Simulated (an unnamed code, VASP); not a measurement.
**Sc: VASP beside the unnamed code**

```
Sc
1.0
     3.20196    0.00000    0.00000
     1.50211    2.84414    0.00000
     1.54899    0.92645    2.67418
Sc
1
Direct
  0.00000 0.00000 0.00000
```

Alike in both runs: task relaxation of cell and atoms; functional RPBE; k mesh 10 × 10 × 10; occupations fermi-dirac, width 0.05 eV; no spin polarisation.

|  | VASP | unnamed code |
| --- | --- | --- |
| version | VASP 6.6.1 | unnamed code |
| potentials or method | VASP PAW PBE potentials, release 64 (Sc_sv) | unnamed-code PAW |
| plane-wave cutoff (eV) | 600 | 420 |
| valence electrons in the cell | 11 | 11 |

The unnamed code gave:

```
gap on the k mesh at the Fermi level, each at its own relaxed structure (eV)  : none
relaxed volume (Å³/atom)                                                      : 25.72
relaxed length of the cell vector where the two differ most in proportion (Å) : 3.314
```

Q: Estimate VASP's values.

A: gap on the k mesh at the Fermi level, each at its own relaxed structure (eV): none; relaxed volume (Å³/atom): 25.76; relaxed length of the cell vector where the two differ most in proportion (Å): 3.323.

VASP's potentials were made for PBE, not for RPBE. A gap of «none» marks a metal or a gap that the smearing closes.

Noted on the unnamed code's run: the plane-wave basis is chosen anew once the cell has moved, so the energies of steps on either side of that aren't comparable.

Run times:

|  | VASP | unnamed code |
| --- | --- | --- |
| wall time | not given | 22 s |
| run on | 1 core | 2 threads |
| processor | Intel Xeon 6975P-C (Granite Rapids) | Intel Xeon Platinum 8488C (Sapphire Rapids) |
| launch command | `mpirun -np 1 vasp_std > vasp.out` | `dft run input.yaml --threads 2 --pin off --max-ram 5632MiB --backend cpu --events-out ev --progress --plain --runs-dir out` |

Each time is that of a single run on a host shared with other jobs, which can slow it. The unnamed code's time covers its whole relaxation, of 6 steps. The unnamed code was a development build. These times show the scale of the cost.
